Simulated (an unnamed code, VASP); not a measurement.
One calculation of MgSe, two programs

```
CELL_PARAMETERS angstrom
0.00000 2.93563 2.93563
2.93563 0.00000 2.93563
2.93563 2.93563 0.00000
ATOMIC_POSITIONS crystal
Mg 0.00000 0.00000 0.00000
Se 0.25000 0.25000 0.25000
```

Alike in both runs: functional LDA; k mesh 8 × 8 × 8; occupations gaussian, width 0.02 eV; no spin polarisation.

The unnamed code relaxed the structure, and its values are those at the end. VASP's run is a single point on that final structure, the one shown.

|  | VASP | unnamed code |
| --- | --- | --- |
| version | VASP 6.6.1 | unnamed code |
| potentials or method | VASP PAW LDA potentials, release 64 (Mg, Se), cutoff 600 eV | scalar-relativistic, plane waves, PAW |
| valence electrons in the cell | 8 | 26 |

```csv
,VASP,unnamed code,unnamed code less VASP
gap on the k mesh at the Fermi level (eV),2.57,2.55,-0.018
least direct gap on the mesh (eV),2.57,2.55,-0.018
pressure (GPa),-0.2,0.0,+0.16
```

The unnamed code warns that its potentials were made for another functional, while VASP's fit it. LDA's correlation is that of Perdew and Zunger in VASP and of Perdew and Wang (1992) in the unnamed code. VASP's potentials hold 8 valence electrons a cell and the unnamed code's 26, so a difference there can come from the potentials and not from the codes.

How long it took:

- unnamed code: 3.2 s of wall time on 4 threads of an Arm Neoverse V1, started by `dft run input.yaml --threads 4 --pin off --max-ram 10240MiB --backend cpu --events-out ev --progress --plain --runs-dir out`.

Each run was timed once on a shared host, so it is rough. The unnamed code's time covers its whole relaxation, of 4 steps. The unnamed code was a development build. These times show the scale of the cost.
